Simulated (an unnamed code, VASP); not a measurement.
**KF in VASP and in the unnamed code**

```
K F
1.0
     3.69130    0.00000    0.00000
    -1.84565    3.19676    0.00000
     0.00000    0.00000    3.36199
K F
1 1
Direct
  0.33333 0.66667 0.50000
  0.66667 0.33333 0.00000
```

Alike in both runs: task relaxation of cell and atoms; functional PBE; k mesh 6 × 6 × 8; occupations gaussian, width 0.02 eV; no spin polarisation.

|  | VASP | unnamed code |
| --- | --- | --- |
| version | VASP 6.6.1 | unnamed code |
| potentials or method | VASP PAW PBE potentials, release 64 (K_sv, F) | scalar-relativistic, plane waves, PAW |
| plane-wave cutoff (eV) | 600 | 420 |
| valence electrons in the cell | 16 | 16 |

```tsv
	VASP	unnamed code	unnamed code less VASP
gap on the k mesh at the Fermi level, each at its own relaxed structure (eV)	5.64	5.65	+0.012
relaxed volume (Å³/atom)	19.84	19.84	0.000
relaxed length of the cell vector where the two differ most in proportion (Å)	3.691	3.691	0.0000
```

Noted on VASP's run: the relaxation stopped at its first step, so nothing moved.

Time and hardware:

- unnamed code: 1.8 s of wall time on 1 thread of an Intel Xeon 6975P-C (Granite Rapids), started by `dft run input.yaml --threads 1 --pin off --max-ram 2560MiB --backend cpu --events-out ev --progress --plain --runs-dir out`.

Each time is that of a single run on a shared host, so it is rough. The unnamed code's time covers its whole relaxation, of 2 steps. The unnamed code was a development build.
